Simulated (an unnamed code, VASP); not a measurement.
## Cs2H3 in VASP and in the unnamed code

```xyz
10
Lattice="-0.0030 0.0073 4.0580 7.6911 0.0289 -0.0053 0.0504 13.5412 0.0204" Properties=species:S:1:pos:R:3 pbc="T T T"
Cs    7.7479    4.5618    2.0128
Cs    3.8291   11.3170    2.0524
Cs    3.9150    2.2552    2.0267
Cs   -0.0160    9.0097    2.0531
H     3.8826   13.5602    0.0265
H     7.6991    6.7973   -0.0017
H     5.8556    3.3732   -0.0119
H     1.9024   10.1746    0.0283
H     2.0033    3.4366   -0.0052
H     5.7534   10.1645    0.0180
```

Change from the starting cell: cell x2, atoms moved at random (sigma 0.1 Å) and cell strained at random (1.5 %), then relaxed without symmetry.

Alike in both runs: functional PBE; k mesh 6 × 4 × 2; occupations gaussian, width 0.2 eV; no spin polarisation.

The unnamed code relaxed the structure, and its values are those at the end. VASP's run is a single point on that final structure, the one shown.

|  | VASP | unnamed code |
| --- | --- | --- |
| version | VASP 6.6.1 | unnamed code |
| potentials or method | VASP PAW PBE potentials, release 64 (Cs_sv, H) | scalar-relativistic, plane waves, PAW |
| plane-wave cutoff (eV) | 520 | 420 |
| valence electrons in the cell | 42 | 42 |

```tsv
	VASP	unnamed code	unnamed code less VASP
gap on the k mesh at the Fermi level (eV)	none	none	-
pressure (GPa)	0.1	0.1	0.00
rms of the force components (eV/Å)	0.004	0.004	-0.0001
```

A gap of «none» marks a metal or a gap that the smearing closes. With one functional, cell and mesh, what is left measures potentials, basis and numerics.

Neither program's run includes spin-orbit coupling.

Cost of the runs:

- unnamed code: 104 s of wall time on 1 thread of an Intel Xeon Platinum 8488C (Sapphire Rapids), started by `dft run input.yaml --threads 1 --pin off --max-ram 2560MiB --backend cpu --events-out ev --progress --plain --runs-dir out`.

Each time is that of a single run on a host shared with other jobs, which can slow it. The unnamed code's time covers its whole relaxation, of 4 steps. The unnamed code was a development build.
